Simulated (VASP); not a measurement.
# TePt (P2_1) in VASP: notebook

The runs below take TePt through single point, with LDA.

Everything below comes from runs of VASP 6.6.1. Logs are shortened: lines on timing, memory, paths and dates and some standing lists are left out, and cuts for length are marked.

**1. The cell of the first run**

It takes space group P2_1 (No. 4, monoclinic). Conventional cell: a = 4.198 Å, b = 5.504 Å, c = 4.198 Å, α = 90.00°, β = 120.00°, γ = 90.00°. Within 3.3 Å of Te (site symmetry 1) lie 6 Pt at 2.40 to 3.22 Å. Within 3.3 Å of Pt (site symmetry 1) lie 6 Te at 2.40 to 3.22 Å and 2 Pt at 2.83 Å.

**2. Single point, LDA (atoms displaced along several vibrational modes)**

INCAR reads:

```
SYSTEM = TePt
PREC     = Accurate       ! precision mode
ENCUT    = 500            ! plane-wave cutoff, eV
EDIFF    = 1E-6           ! SCF threshold, eV
ISMEAR   = 0              ! smearing method
SIGMA    = 0.15           ! smearing width, eV
LREAL    = .False.        ! projectors in reciprocal space
LASPH    = .True.         ! aspherical terms in the spheres
NELM     = 120            ! most SCF steps
ALGO     = Normal         ! electronic algorithm
ISIF     = 2              ! what is computed and relaxed
LWAVE    = .False.        ! write WAVECAR
LCHARG   = .False.        ! write CHGCAR
NBANDS   = 24             ! bands
GGA_COMPAT= .False.
```

KPOINTS reads:

```
Automatic mesh
0
Gamma
  12 12 8
  0 0 0
```

POSCAR reads:

```
TePt
1.0
    4.1982985890      0.0000000000      0.0000000000
   -2.0991492945      3.6358332308      0.0000000000
    0.0000000000      0.0000000000      5.5040740100
Te Pt
2 2
Direct
    0.2804547695      0.6666666667      0.2500000000
    0.7195452305      0.3333333333      0.7500000000
   -0.0787700048      0.0000000000      0.0000000000
    0.0787700048      0.0000000000      0.5000000000
```

Potentials or basis: VASP PAW LDA potentials, release 64 (Te, Pt).

Run with:

```console
> cat potpaw_LDA.64/Te/POTCAR potpaw_LDA.64/Pt/POTCAR > POTCAR
> mpirun -np 1 vasp_std > vasp.out
```

OUTCAR:

```text
SYSTEM = TePt
   PREC = Accurate
   ENCUT = 500
   EDIFF = 1E-6
   ISMEAR = 0
   LREAL = .False.
   LASPH = .True.
   NELM = 120
   ISIF = 2

 ion  position               nearest neighbor table
   1  0.280  0.667  0.250-   4 2.40   3 2.71   3 2.79   4 2.84   3 2.87   4 3.22   2 3.43   2 3.43

   2  0.720  0.333  0.750-   3 2.40   4 2.71   4 2.79   3 2.84   4 2.87   3 3.22   1 3.43   1 3.43

   3  0.921  0.000  0.000-   2 2.40   1 2.71   1 2.79   4 2.83   4 2.83   2 2.84   1 2.87   2 3.22

   4  0.079  0.000  0.500-   1 2.40   2 2.71   2 2.79   3 2.83   3 2.83   1 2.84   2 2.87   1 3.22

  LATTYP: Found a hexagonal cell.
 ALAT       =     4.1982985890
 C/A-ratio  =     1.3110249053

  Lattice vectors:

 A1 = (   4.1982985890,   0.0000000000,   0.0000000000)
 A2 = (  -2.0991492945,   3.6358332308,   0.0000000000)
 A3 = (   0.0000000000,   0.0000000000,   5.5040740100)

Analysis of symmetry for initial positions (statically):
=====================================================================
 Subroutine PRICEL returns:
 Original cell was already a primitive cell.

 Routine SETGRP: Setting up the symmetry group for a
 hexagonal supercell.

 Subroutine GETGRP returns: Found  2 space group operations
 (whereof  1 operations were pure point group operations)
 out of a pool of 24 trial point group operations.

The static configuration has the point symmetry C_1 .
 The point group associated with its full space group is C_2 .

Analysis of symmetry for dynamics (positions and initial velocities):
=====================================================================
 Subroutine PRICEL returns:
 Original cell was already a primitive cell.

 Routine SETGRP: Setting up the symmetry group for a
 hexagonal supercell.

 Subroutine GETGRP returns: Found  2 space group operations
 (whereof  1 operations were pure point group operations)
 out of a pool of 24 trial point group operations.

The dynamic configuration has the point symmetry C_1 .
 The point group associated with its full space group is C_2 .

 Subroutine INISYM returns: Found  2 space group operations
 (whereof  1 operations are pure point group operations),
 and found     1 'primitive' translations

----------------------------------------------------------------------------------------

                                     Primitive cell

  volume of cell :      84.0159

  direct lattice vectors                    reciprocal lattice vectors
     4.198298589  0.000000000  0.000000000     0.238191729  0.137520059  0.000000000
    -2.099149295  3.635833231  0.000000000     0.000000000  0.275040118  0.000000000
     0.000000000  0.000000000  5.504074010     0.000000000  0.000000000  0.181683603

  length of vectors
     4.198298589  4.198298589  5.504074010     0.275040118  0.275040118  0.181683603

  position of ions in fractional coordinates (direct lattice)
     0.280454769  0.666666667  0.250000000
     0.719545231  0.333333333  0.750000000
     0.921229995  0.000000000  0.000000000
     0.078770005  0.000000000  0.500000000

  ion indices of the primitive-cell ions
   primitive index   ion index
                 1           1
                 2           2
                 3           3
                 4           4

----------------------------------------------------------------------------------------

 KPOINTS: Automatic mesh

Automatic generation of k-mesh.
 Grid dimensions read from file:
 generate k-points for:   12   12    8

 Generating k-lattice:

  Cartesian coordinates                     Fractional coordinates (reciprocal lattice)
     0.019849311  0.011460005  0.000000000     0.083333333  0.000000000  0.000000000
     0.000000000  0.022920010  0.000000000     0.000000000  0.083333333  0.000000000
     0.000000000  0.000000000  0.022710450     0.000000000  0.000000000  0.125000000

  Length of vectors
     0.022920010  0.022920010  0.022710450

  Shift w.r.t. Gamma in fractional coordinates (k-lattice)
     0.000000000  0.000000000  0.000000000

 Subroutine IBZKPT returns following result:
 ===========================================

 Found    370 irreducible k-points:

 Following reciprocal coordinates:
            Coordinates               Weight
  0.000000  0.000000  0.000000      1.000000
  0.083333  0.000000  0.000000      2.000000
  0.000000  0.083333  0.000000      2.000000
 -0.083333  0.083333  0.000000      2.000000
  0.166667  0.000000  0.000000      2.000000
  0.000000  0.166667  0.000000      2.000000
[... 16 lines left out ...]
  0.166667  0.083333  0.000000      2.000000
 -0.083333  0.250000  0.000000      2.000000
 [... further k-points ...]
   k-points           NKPTS =    370   k-points in BZ     NKDIM =    370   number of bands    NBANDS=     24
   number of dos      NEDOS =    301   number of ions     NIONS =      4
   total plane-waves  NPLWV =  40960
   dimension x,y,z NGX =    32 NGY =   32 NGZ =   40
   dimension x,y,z NGXF=    64 NGYF=   64 NGZF=   80
   ions per type =               2   2
   NGX,Y,Z   is equivalent  to a cutoff of  12.67, 12.67, 12.08 a.u.
   NGXF,Y,Z  is equivalent  to a cutoff of  25.34, 25.34, 24.16 a.u.
 SYSTEM =  TePt
   PREC   = accura    normal or accurate (medium, high low for compatibility)
   ISTART =      0    job   : 0-new  1-cont  2-samecut
   ICHARG =      2    charge: 1-file 2-atom 10-const
   ISPIN  =      1    spin polarized calculation?
   LNONCOLLINEAR =      F non collinear calculations
   LSORBIT =      F    spin-orbit coupling
   LASPH  =      T    aspherical Exc in radial PAW
   ENCUT  =  500.0 eV  36.75 Ry    6.06 a.u.   7.65  7.65 10.04*2*pi/ulx,y,z
   NELM   =    120;   NELMIN=  2; NELMDL= -5     # of ELM steps
   EDIFF  = 0.1E-05   stopping-criterion for ELM
   LREAL  =      F    real-space projection
   EDIFFG = 0.1E-04   stopping-criterion for IOM
   NSW    =      0    number of steps for IOM
   IBRION =     -1    ionic relax: 0-MD 1-quasi-New 2-CG
   NFREE  =      0    steps in history (QN), initial steepest desc. (CG)
   ISIF   =      2    stress and relaxation
   ISYM   =      2    0-nonsym 1-usesym 2-fastsym
   POTIM  = 0.5000    time-step for ionic-motion
   TEBEG  =    0.0;   TEEND  =   0.0 temperature during run
   PSTRESS=    0.0 pullay stress
   NELECT =      32.0000    total number of electrons
   NUPDOWN=      -1.0000    fix difference up-down
   EMIN   =  10.00;   EMAX   =-10.00  energy-range for DOS
   EFERMI =   0.00;   METHOD = LEGACY
   ISMEAR =     0;   SIGMA  =   0.15  broadening in eV -4-tet -1-fermi 0-gaus
   EFERMI_NEDOS =   21; number of points for ismear=-14 and -15
   IALGO  =     38    algorithm
   IMIX   =      4    mixing-type and parameters
     AMIX     =   0.40;   BMIX     =  1.00
     AMIX_MAG =   1.60;   BMIX_MAG =  1.00
  volume/ion in A,a.u.               =      21.00       141.74
  Fermi-wavevector in a.u.,A,eV,Ry     =   1.186691  2.242521 19.160207  1.408235
  Thomas-Fermi vector in A             =   2.322858
   LORBIT       =      0    0 simple, 1 ext, 2 COOP (PROOUT), +10 PAW based schemes
   GGA     = CA    functional components
   LHFCALC =     F    Hartree Fock is set to
   AEXX    =    0.0000 exact exchange contribution
   IVDW    =     0    specifies the selected vdW correction
   LEPSILON=     F    determine dielectric tensor
   LRPA    =     F    only Hartree local field effects (RPA)
 non-spin polarized calculation
 Gauss-broadening in eV      SIGMA  =   0.15
  energy-cutoff  :      500.00
  volume of cell :       84.02
 maximum number of plane-waves:      2168
   NGX = 15   NGY = 15   NGZ = 21

 number of electron      32.0000001 magnetization

 Free energy of the ion-electron system (eV)
  ---------------------------------------------------
  ext. energy  EPLUGINS =         0.00000000
  ---------------------------------------------------
  free energy    TOTEN  =       -22.80930342 eV

  energy without entropy =      -22.78935113  energy(sigma->0) =      -22.79932727

 E-fermi :   9.8757     XC(G=0): -11.5009

 val. band max:        9.8729177267   @ k =   0.4167   0.1667   0.0000
 cond. band min:       9.8769629370   @ k =   0.5000   0.2500   0.0000
 fundamental gap:      0.0040452104
 Fermi energy:         9.8756831439

 k-point     1 :       0.0000    0.0000    0.0000
  band No.  band energies     occupation
      1      -4.6067      2.00000
      2      -1.7638      2.00000
      3       2.1730      2.00000
      4       3.2170      2.00000
      5       3.7919      2.00000
      6       4.5520      2.00000
[... 16 lines left out ...]
     23      17.1311      0.00000
     24      17.8654      0.00000

 k-point     2 :       0.0833    0.0000    0.0000
  band No.  band energies     occupation
      1      -4.5444      2.00000
      2      -1.7954      2.00000
      3       2.2480      2.00000
      4       3.2320      2.00000
      5       3.8326      2.00000
      6       4.5221      2.00000
[... 16 lines left out ...]
     23      16.7952      0.00000
     24      17.0225      0.00000

 k-point     3 :       0.0000    0.0833    0.0000
  band No.  band energies     occupation
      1      -4.5385      2.00000
      2      -1.8018      2.00000
      3       2.2631      2.00000
      4       3.2825      2.00000
      5       3.8197      2.00000
      6       4.4852      2.00000
[... 16 lines left out ...]
     23      16.1650      0.00000
     24      17.5932      0.00000
[... 514 lines left out ...]
 k-point    23 :       0.1667    0.0833    0.0000
  band No.  band energies     occupation
      1      -4.1874      2.00000
      2      -1.9661      2.00000
      3       2.6702      2.00000
      4       3.2692      2.00000
      5       3.9772      2.00000
      6       4.1979      2.00000
[... 16 lines left out ...]
     23      16.4054      0.00000
     24      16.7045      0.00000

 k-point    24 :      -0.0833    0.2500    0.0000
  band No.  band energies     occupation
      1      -4.1332      2.00000
      2      -2.0130      2.00000
      3       2.8238      2.00000
      4       3.5704      2.00000
      5       3.8272      2.00000
      6       4.0982      2.00000
[... 16 lines left out ...]
     23      16.5875      0.00000
     24      16.8536      0.00000

 [... further k-points ...]

------------------------ aborting loop because EDIFF is reached ----------------------------------------

  FORCE on cell =-STRESS in cart. coord.  units (eV):
  Direction    XX          YY          ZZ          XY          YZ          ZX
  --------------------------------------------------------------------------------------
  -------------------------------------------------------------------------------------
  Total        5.3207322      3.1979410      2.4005643     -2.6606286      0.0000000      0.0000000
  in kB      101.4659777     60.9845034     45.7785877    -50.7379940      0.0000000      0.0000000
  external PRESSURE =      69.4096896 kB  Pullay stress =       0.0000000 kB

 VOLUME and BASIS-vectors are now :
 -----------------------------------------------------------------------------
  energy-cutoff  :      500.00
  volume of cell :       84.02
      direct lattice vectors                 reciprocal lattice vectors
     4.198298589  0.000000000  0.000000000     0.238191729  0.137520059  0.000000000
    -2.099149295  3.635833231  0.000000000     0.000000000  0.275040118  0.000000000
     0.000000000  0.000000000  5.504074010     0.000000000  0.000000000  0.181683603

 POSITION                                       TOTAL-FORCE (eV/Angst)
 -----------------------------------------------------------------------------------
     -0.22200      2.42389      1.37602         2.101542     -1.064477     -1.479742
      2.32115      1.21194      4.12806        -2.101542      1.064477     -1.479742
      3.86760      0.00000      0.00000         1.400754     -1.214934      1.479742
      0.33070      0.00000      2.75204        -1.400754      1.214934      1.479742
 -----------------------------------------------------------------------------------
    total drift:                               -0.000000     -0.000000      0.000028

  FREE ENERGIE OF THE ION-ELECTRON SYSTEM (eV)
  ---------------------------------------------------
  free  energy   TOTEN  =       -22.8093034206 eV

  energy  without entropy=      -22.7893511260  energy(sigma->0) =      -22.79932727
```

It took 8.7 min on 1 thread of Oxide Virtual Turin-like, shared host; peak memory 0.63 GiB.

What came out:

```
Free energy            : -22.8093 eV
Pressure               : 6.9 GPa
Largest force          : 2.782 eV/Å
Band gap on the k mesh : zero (bands 16 and 17 overlap by 0.98 eV)
```

Forces on the atoms (eV/Å):
```
Te   2.102 -1.064 -1.480
Te  -2.102  1.064 -1.480
Pt   1.401 -1.215  1.480
Pt  -1.401  1.215  1.480
```

Stress tensor (GPa, compression positive):
```
10.15 -5.07  0.00
-5.07  6.10  0.00
 0.00  0.00  4.58
```

Caveat: the cell differs from its parent crystal (atoms displaced along several vibrational modes); the stress differs along the axes, from 5 to 10 GPa; spin-orbit coupling is left out, which moves the levels of the heavy elements; forces of over 1 eV/Å act on the atoms, so gaps and moduli don't describe the material at rest.

**3. Single point, LDA (atoms displaced along several vibrational modes)**

INCAR reads:

```
SYSTEM = TePt
  ALGO = Normal
  EDIFF = 1E-6
  ENCUT = 500
  GGA_COMPAT = .False.
  ISIF = 2
  ISMEAR = 0
  LASPH = .True.
  LCHARG = .True.
  LELF = .True.
  LREAL = .False.
  LVHAR = .True.
  LWAVE = .False.
  NBANDS = 24
  NELM = 120
  PREC = Accurate
  SIGMA = 0.15
```

KPOINTS reads:

```
k-points
0
Gamma
  12 12 8
  0 0 0
```

POSCAR reads:

```
TePt
1.0
    4.1982985890      0.0000000000      0.0000000000
   -2.0991492945      3.6358332308      0.0000000000
    0.0000000000      0.0000000000      5.5040740100
Te Pt
2 2
Direct
    0.2980809574      0.6666666667      0.2500000000
    0.7019190426      0.3333333333      0.7500000000
   -0.0393730928      0.0000000000      0.0000000000
    0.0393730928      0.0000000000      0.5000000000
```

Potentials or basis: VASP PAW LDA potentials, release 64 (Te, Pt).

Run with:

```console
> cat potpaw_LDA.64/Te/POTCAR potpaw_LDA.64/Pt/POTCAR > POTCAR
> mpirun -np 1 vasp_std > vasp.out
```

It took 15 min on 1 thread of Oxide Virtual Turin-like, shared host; peak memory 0.63 GiB.

It converged, with:

```
Free energy            : -23.3085 eV
Pressure               : 2.3 GPa
Largest force          : 1.185 eV/Å
Band gap on the k mesh : zero (bands 16 and 17 overlap by 1.39 eV)
```

Forces on the atoms (eV/Å):
```
Te   1.067 -0.249 -0.451
Te  -1.067  0.249 -0.451
Pt   0.380 -0.312  0.451
Pt  -0.380  0.312  0.451
```

Stress tensor (GPa, compression positive):
```
 3.56 -1.69  0.00
-1.69  2.02  0.00
 0.00  0.00  1.40
```

Levels at points of the mesh, in eV from the Fermi level:
| k point | band 14 | band 15 | band 16 | band 17 | band 18 | band 19 |
| --- | --- | --- | --- | --- | --- | --- |
| (0.00, 0.00, 0.00) | -0.84 | 0.09 | 0.50 | 1.56 | 1.72 | 1.98 |
| (0.50, 0.00, 0.00) | -2.28 | -2.09 | -1.54 | 1.10 | 2.78 | 3.52 |
| (0.00, 0.50, 0.00) | -2.31 | -2.10 | -1.64 | 1.34 | 2.22 | 3.62 |
| (0.50, 0.50, 0.00) | -2.38 | -2.07 | -1.61 | 1.51 | 2.18 | 3.45 |
| (0.00, 0.00, 0.50) | -2.38 | 0.87 | 0.87 | 0.93 | 0.93 | 3.99 |
| (0.50, 0.00, 0.50) | -2.64 | -0.39 | -0.39 | 0.66 | 0.66 | 2.15 |
| (0.00, 0.50, 0.50) | -2.88 | -0.63 | -0.63 | 0.57 | 0.57 | 2.67 |
| (0.50, 0.50, 0.50) | -2.83 | -0.59 | -0.59 | 0.34 | 0.34 | 3.15 |

Caveat: the cell differs from its parent crystal (atoms displaced along several vibrational modes); spin-orbit coupling is left out, which moves the levels of the heavy elements; forces of over 1 eV/Å act on the atoms, so gaps and moduli don't describe the material at rest.
